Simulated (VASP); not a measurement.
Ru2Cl: single point with PBE

Crystal: Ru2Cl.

```
Cl Ru
1.0
     0.03970    3.92331    4.10560
     3.80984    0.08316    4.06214
     3.80079    3.87080    0.09221
Cl Ru
2 4
Direct
  0.02931 0.99543 0.98234
  0.22327 0.28024 0.22228
  0.60763 0.64528 0.64204
  0.11007 0.63500 0.60620
  0.62452 0.62513 0.12901
  0.60602 0.09894 0.64627
```

```
Program                : VASP 6.6.1
Task                   : single point
Functional             : PBE
Potentials or basis    : VASP PAW PBE potentials, release 64 (Cl, Ru_pv)
Cutoff                 : 500 eV
k mesh                 : 4 × 4 × 4, shifted
Occupations            : fermi-dirac, width 0.1 eV
Spin                   : no spin polarisation
Dipole correction      : no
Further INCAR settings : ALGO = Normal; EDIFF = 1e-06; NBANDS = 44
```

| Quantity | Value |
| --- | --- |
| Pressure | -13.3 GPa |
| Largest force | 1.291 eV/Å |
| Band gap on the k mesh | zero (bands 35 and 36 overlap by 0.21 eV) |

Forces in eV/Å, atoms in the order of the input:
```
Cl  -0.155  0.072  0.251
Cl  -0.176 -0.329  0.055
Ru   0.203 -0.435 -0.197
Ru  -0.774  0.081  0.678
Ru   0.711  0.945 -0.518
Ru   0.190 -0.334 -0.269
```

Stress tensor (GPa, compression positive):
```
-15.39   0.71   2.55
  0.71 -14.05  -0.49
  2.55  -0.49 -10.55
```

Levels at points of the mesh, in eV from the Fermi level:
```
           k point  band 32  band 33  band 34  band 35  band 36  band 37  band 38  band 39
(0.00, 0.12, 0.00)    -0.15    -0.09    -0.01     0.10     0.13     0.20     0.30     1.40
```

It took 2.8 min on 1 thread of Intel Xeon 8481C (shared host), peak memory 0.31 GiB.

Caveat: the cell stands under tension; forces of over 1 eV/Å act on the atoms, so gaps and moduli don't describe the material at rest.
